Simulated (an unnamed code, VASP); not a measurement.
# LiLaCdAs2: VASP beside the unnamed code

File INCAR:

```
SYSTEM = LiLaCdAs2
PREC = Accurate
ENCUT = 600
EDIFF = 1E-6
ISMEAR = 0
SIGMA = 0.2
LREAL = .False.
LASPH = .True.
NELM = 60
ALGO = Normal
ISIF = 3
LWAVE = .False.
LCHARG = .False.
GGA = PE
IBRION = 2
NSW = 36
EDIFFG = -0.08
```

File KPOINTS:

```
Automatic mesh
0
Gamma
  4 4 3
  0 0 0
```

Contents of POSCAR:

```
LiLaCdAs2
1.0
    4.1522359900      0.0000000000      0.0000000000
    0.0000000000      4.7017342200      0.0000000000
    0.0000000000      0.0000000000      6.8375494100
Li La Cd As
1 1 1 2
Direct
    0.0000000000      0.0000000000      0.0000000000
    0.5000000000      0.5000000000      0.0000000000
    0.5000000000      0.0000000000      0.5000000000
    0.5000000000      0.0000000000      0.2033115600
    0.5000000000      0.0000000000      0.7966884400
```

Input for the unnamed code:

```yaml
crystal:
  lattice:
    - [4.15223599, 0.0, 0.0]
    - [0.0, 4.70173422, 0.0]
    - [0.0, 0.0, 6.83754941]
  atoms:
    - { symbol: Li, position: [0.0, 0.0, 0.0] }
    - { symbol: La, position: [0.5, 0.5, 0.0] }
    - { symbol: Cd, position: [0.5, 0.0, 0.5] }
    - { symbol: As, position: [0.5, 0.0, 0.20331156] }
    - { symbol: As, position: [0.5, 0.0, 0.79668844] }
basis:
  ecutwfc: 420
kpoints:
  mp_grid: { grid: [4, 4, 3] }
hamiltonian:
  xc: pbe
scf:
  occupations: { method: gaussian, width: 0.2 }
  lower_state_search: "off"
output:
  forces: true
  stress: true
  eigenvalues: true
relax:
  adjacent_minimum: "off"
  f_tol: 0.08
  max_steps: 16
  cell: { stress_tol: 0.8 }
```

Alike in both runs: task relaxation of cell and atoms; functional PBE; k mesh 4 × 4 × 3; occupations gaussian, width 0.2 eV; no spin polarisation.

```csv
,VASP,unnamed code
version,VASP 6.6.1,unnamed code
potentials or method,"VASP PAW PBE potentials, release 64 (Li_sv, La, Cd, As), cutoff 600 eV","scalar-relativistic, plane waves, PAW"
valence electrons in the cell,36,64
```

The unnamed code gave:

| Quantity | Value |
| --- | --- |
| gap on the k mesh at the Fermi level, each at its own relaxed structure (eV) | 0.24 |
| relaxed volume (Å³/atom) | 36.13 |
| relaxed cell length with the largest relative difference (Å) | 4.225 |

Q: Estimate VASP's values.

A: gap on the k mesh at the Fermi level, each at its own relaxed structure (eV): 0.24; relaxed volume (Å³/atom): 36.53; relaxed cell length with the largest relative difference (Å): 4.268.

VASP's potentials hold 36 valence electrons a cell and the unnamed code's 64, so a difference there can come from the potentials and not from the codes.

Spin-orbit coupling is off throughout. Noted on VASP's run: the cutoff is short for stress, so the pressure is rough; the volume moved by over 15 %.

Time and hardware:

|  | VASP | unnamed code |
| --- | --- | --- |
| wall time | not given | 92 s |
| run on | 1 core | 1 thread |
| processor | Intel Xeon 6975P-C (Granite Rapids) | Intel Xeon at 2.7 GHz |
| launch command | `mpirun -np 1 vasp_std > vasp.out` | `dft run input.yaml --threads 1 --pin off --max-ram 2560MiB --backend cpu --events-out ev --progress --plain --runs-dir out` |

Each run was timed once on a host shared with other jobs, which can slow it. The unnamed code's time covers its whole relaxation, of 10 steps. The unnamed code was a development build. These times show the scale of the cost.
